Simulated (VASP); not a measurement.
## CoSi2: single point with PBEsol

Crystal: CoSi2.

```
CELL_PARAMETERS angstrom
0.00000 2.65625 2.65625
2.65625 0.00000 2.65625
2.65625 2.65625 0.00000
ATOMIC_POSITIONS crystal
Co 0.00000 0.00000 0.00000
Si 0.25941 0.24059 0.25941
Si 0.75941 0.74059 0.75941
```

This cell differs from its parent crystal: all Si atoms moved +0.050 Å, as atom 2 along Cartesian [0 1 0].

* Program: VASP 6.6.1
* Task: single point
* Functional: PBEsol
* Potentials or basis: VASP PAW PBE potentials, release 64 (Co, Si)
* Cutoff: 520 eV
* k mesh: 16 × 16 × 16
* Occupations: gaussian, width 0.15 eV
* Spin: no spin polarisation
* Dipole correction: no
* Further INCAR settings: ALGO = Normal; EDIFF = 1e-06; NBANDS = 16

```
Pressure               : 0.2 GPa
Largest force          : 0.630 eV/Å
Band gap on the k mesh : zero (an odd number of electrons rules out a gap without spin polarisation)
```

Forces on the atoms (eV/Å):
```
Co   0.000  0.630  0.000
Si   0.000 -0.315  0.000
Si   0.000 -0.315  0.000
```

Stress tensor (GPa, compression positive):
```
0.28 0.00 0.00
0.00 0.16 0.00
0.00 0.00 0.28
```

Levels at points of the mesh, in eV from the Fermi level:
```tsv
k point	band 7	band 8	band 9	band 10	band 11	band 12
(0.00, 0.00, 0.00)	1.04	3.36	3.36	3.45	3.55	3.62
(0.50, 0.00, 0.00)	-1.69	-0.46	-0.45	2.71	3.51	3.54
(0.50, 0.50, 0.00)	-2.03	-1.98	-1.38	1.69	2.90	8.62
(0.50, 0.00, 0.50)	-2.02	-1.98	-1.38	1.69	2.90	8.63
```

It took 4.2 min on 1 thread of Intel Xeon 8259CL, on a shared host, peak memory 0.32 GiB.

Caveat: the cell differs from its parent crystal (all Si atoms moved +0.050 Å, as atom 2 along Cartesian [0 1 0]); the PAW data sets were made with another functional, which shifts forces and pressure a little; the run has no spin polarisation. Spin polarisation is off, so any magnetic state and its effect on volume and gap are missing.
